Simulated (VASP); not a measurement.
A run of VASP 6.6.1:

Contents of INCAR:

```
  ALGO = Fast
  EDIFF = 1E-7
  ENCUT = 520
  GGA = PE
  ISIF = 2
  ISMEAR = 0
  ISPIN = 2
  LASPH = T
  LCHARG = T
  LELF = T
  LMAXMIX = 4
  LORBIT = 11
  LREAL = F
  LVHAR = T
  LWAVE = F
  MAGMOM = 1.88 1.88 1.88 1.88
  NBANDS = 30
  NELM = 150
  PREC = Accurate
  SIGMA = 0.1
```

KPOINTS

```
k-points
0
Gamma
  24 24 8
```

Contents of POSCAR:

```
Co
1.0
    2.3919312151      0.0000000000      0.0000000000
   -1.1959656075      2.0714731964      0.0000000000
    0.0000000000      0.0000000000      7.7695847605
Co
4
Direct
    0.0000000000      0.0000000000      0.0000000000
    0.3333333333      0.6666666667      0.2500000000
    0.0000000000      0.0000000000      0.5000000000
    0.6666666667      0.3333333333      0.7500000000
```

Potentials or basis: VASP PAW PBE potentials, release 64 (Co).

Run with:

```sh
$ cat potpaw_PBE.64/Co/POTCAR > POTCAR
$ mpirun -np 1 vasp_std > vasp.out
```

Hardware: 1 thread of Oxide Virtual Turin-like Processor, on a shared host.

Problem. How long does it take, and how much memory?

Solution. Wall time 7.4 min on 1 thread of Oxide Virtual Turin-like Processor, on a shared host, peak memory 0.49 GiB. Counts: scf iterations 19, k points 305.
